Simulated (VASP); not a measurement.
# B3As4: single point with PBE

The system is B3As4.

```
CELL_PARAMETERS angstrom
4.53810 0.00000 0.00000
-2.26905 3.93011 0.00000
0.00000 0.00000 7.05117
ATOMIC_POSITIONS crystal
B 0.33333 0.66667 0.00000
B 0.66667 0.33333 0.00000
B 0.00000 0.00000 0.50000
As 0.33333 0.66667 0.28337
As 0.33333 0.66667 0.71663
As 0.66667 0.33333 0.71663
As 0.66667 0.33333 0.28337
```

The cell was generated, and may not be a known phase.

- Program: VASP 6.6.1
- Task: single point
- Functional: PBE
- Potentials or basis: VASP PAW PBE potentials, release 64 (B, As)
- Cutoff: 500 eV
- k mesh: 4 × 4 × 3
- Occupations: gaussian, width 0.2 eV
- Spin: no spin polarisation
- Dipole correction: no
- Further INCAR settings: ALGO = Normal; EDIFF = 1e-06; NBANDS = 24

```
Pressure               : 0.7 GPa
Largest force          : 0.126 eV/Å
Band gap on the k mesh : zero (an odd number of electrons rules out a gap without spin polarisation)
```

Forces on the atoms (eV/Å):
```
B    0.000  0.000  0.000
B    0.000  0.000  0.000
B    0.000  0.000  0.000
As   0.000  0.000  0.126
As   0.000  0.000 -0.126
As   0.000  0.000 -0.126
As   0.000  0.000  0.126
```

Stress tensor (GPa, compression positive):
```
0.46 0.00 0.00
0.00 0.46 0.00
0.00 0.00 1.14
```

Levels at points of the mesh, in eV from the Fermi level:
```
           k point  band 10  band 11  band 12  band 13  band 14  band 15  band 16  band 17  band 18  band 19
(0.00, 0.00, 0.00)    -3.51    -3.20    -3.20    -1.58    -1.58     0.16     0.16     0.19     0.73     1.21
(0.50, 0.00, 0.00)    -3.17    -2.72    -1.94    -1.23    -0.93     0.41     1.45     1.56     2.60     2.62
```

It took 34 s on 1 thread of Intel(R) Xeon(R) Processor (Emerald Rapids) (shared host), peak memory 0.24 GiB.

Caveat: the k points lie up to 0.40 Å⁻¹ apart, too coarse for converged energies and pressures of a metal; an odd number of electrons without spin polarisation forces a metal; a magnetic or distorted state may lie lower.
